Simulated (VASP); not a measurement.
A run of VASP 6.6.1:

File INCAR:

```
ALGO = Normal
EDIFF = 1E-6
ENCUT = 520
GGA = PS
ISIF = 2
ISMEAR = 0
LASPH = T
LCHARG = F
LREAL = F
LWAVE = F
NBANDS = 15
NELM = 80
PREC = Accurate
SIGMA = 0.05
```

Contents of KPOINTS:

```
k-points
0
Gamma
  6 6 6
```

File POSCAR:

```
BaTe
1.0
    4.0919673600      0.0000000000      0.0000000000
    0.0000000000      4.0919673600      0.0000000000
    0.0000000000      0.0000000000      4.2624660000
Ba Te
1 1
Direct
    0.0000000000      0.0000000000      0.0000000000
    0.5000000000      0.5000000000      0.5000000000
```

Potentials or basis: VASP PAW PBE potentials, release 64 (Ba_sv, Te).

Run with:

```bash
$ cat potpaw_PBE.64/Ba_sv/POTCAR potpaw_PBE.64/Te/POTCAR > POTCAR
$ mpirun -np 1 vasp_std > vasp.out
```

Hardware: 1 thread of Intel(R) Xeon(R) Platinum 8488C (Sapphire Rapids), with other jobs on the host.

Task: How long does it take, and how much memory?

Result: Wall time 21 s on 1 thread of Intel(R) Xeon(R) Platinum 8488C (Sapphire Rapids) (shared host), peak memory 0.2 GiB. Counts: scf iterations 13, k points 40.
